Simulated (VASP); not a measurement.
## InSb: single point with PBE+D3(BJ)

System: InSb, a slab with vacuum.

```
CELL_PARAMETERS angstrom
4.64532 0.00000 0.00000
-2.32266 4.02297 0.00000
0.00000 0.00000 19.04912
ATOMIC_POSITIONS crystal
In 0.33333 0.66667 0.27689
In 0.66667 0.22222 0.51704
Sb 0.66667 0.33333 0.23623
Sb 0.00000 0.88889 0.47638
```

This cell differs from its parent crystal: layers slid over each other.

```
Program             : VASP 6.6.1
Task                : single point
Functional          : PBE
Dispersion          : D3(BJ)
Potentials or basis : VASP PAW PBE potentials, release 64 (In_d, Sb)
Cutoff              : 400 eV
k mesh              : 6 × 6 × 1
Occupations         : gaussian, width 0.05 eV
Spin                : no spin polarisation
```

```json
{"Largest force": "0.159 eV/Å", "Band gap on the k mesh": "0.27 eV", "Dispersion energy per atom": "-0.195 eV"}
```

Forces in eV/Å, atoms in the order of the input:
```
In  -0.014  0.015  0.153
In  -0.008  0.000 -0.011
Sb  -0.001 -0.017  0.016
Sb   0.023  0.001 -0.158
```

Levels at points of the mesh, in eV from the valence-band top:
| k point | band 15 | band 16 | band 17 | band 18 | band 19 | band 20 | band 21 | band 22 |
| --- | --- | --- | --- | --- | --- | --- | --- | --- |
| (0.00, 0.00, 0.00) | -0.52 | -0.52 | 0.00 | 0.00 | 0.27 | 0.75 | 2.29 | 3.54 |
| (0.50, 0.00, 0.00) | -1.69 | -1.20 | -1.11 | -0.51 | 0.57 | 1.43 | 1.84 | 2.52 |
| (0.00, 0.50, 0.00) | -1.69 | -1.16 | -1.09 | -0.60 | 0.65 | 1.37 | 1.87 | 2.54 |
| (0.50, 0.50, 0.00) | -1.69 | -1.23 | -1.15 | -0.39 | 0.54 | 1.41 | 1.84 | 2.47 |

Run time: 110 s on 1 thread of AMD EPYC 9R45 96-Core Processor (Zen 5), with other jobs on the host, peak memory 0.36 GiB.

Caveat: the cell differs from its parent crystal (layers slid over each other); spin-orbit coupling is left out, which moves the levels of the heavy elements.
